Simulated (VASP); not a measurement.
A run of VASP 6.6.1 is set up as follows.

Contents of INCAR:

```
SYSTEM = HfC
ALGO = Normal
EDIFF = 1E-6
ENCUT = 600
GGA = PE
GGA_COMPAT = .FALSE.
ISIF = 2
ISMEAR = 0
LASPH = .TRUE.
LCHARG = .FALSE.
LREAL = .FALSE.
LWAVE = .FALSE.
NBANDS = 14
NELM = 120
PREC = Accurate
SIGMA = 0.1
```

KPOINTS

```
k-points
0
G
  10 10 10
  0 0 0
```

Contents of POSCAR:

```
HfC
1.0
    0.0000000000      2.3250000000      2.3250000000
    2.3250000000      0.0000000000      2.3250000000
    2.3250000000      2.3250000000      0.0000000000
Hf C
1 1
Direct
    0.5000000000      0.5000000000      0.5000000000
    0.0000000000      0.0000000000      0.0000000000
```

Potentials or basis: VASP PAW PBE potentials, release 64 (Hf_pv, C).

Run with:

```console
$ cat potpaw_PBE.64/Hf_pv/POTCAR potpaw_PBE.64/C/POTCAR > POTCAR
$ mpirun -np 1 vasp_std > vasp.out
```

(1) Estimate the band gap on the k mesh.

(2) Predict the pressure.

Results:

(1) zero (bands 7 and 8 overlap by 1.41 eV).

(2) -0.5 GPa.

Caveat: spin-orbit coupling is left out, which moves the levels of the heavy elements.

Timing: the PBE single point behind this (2 atoms in its input) took 34 s of wall time on one MPI rank of Intel Xeon (Emerald Rapids). The host was shared with other jobs.
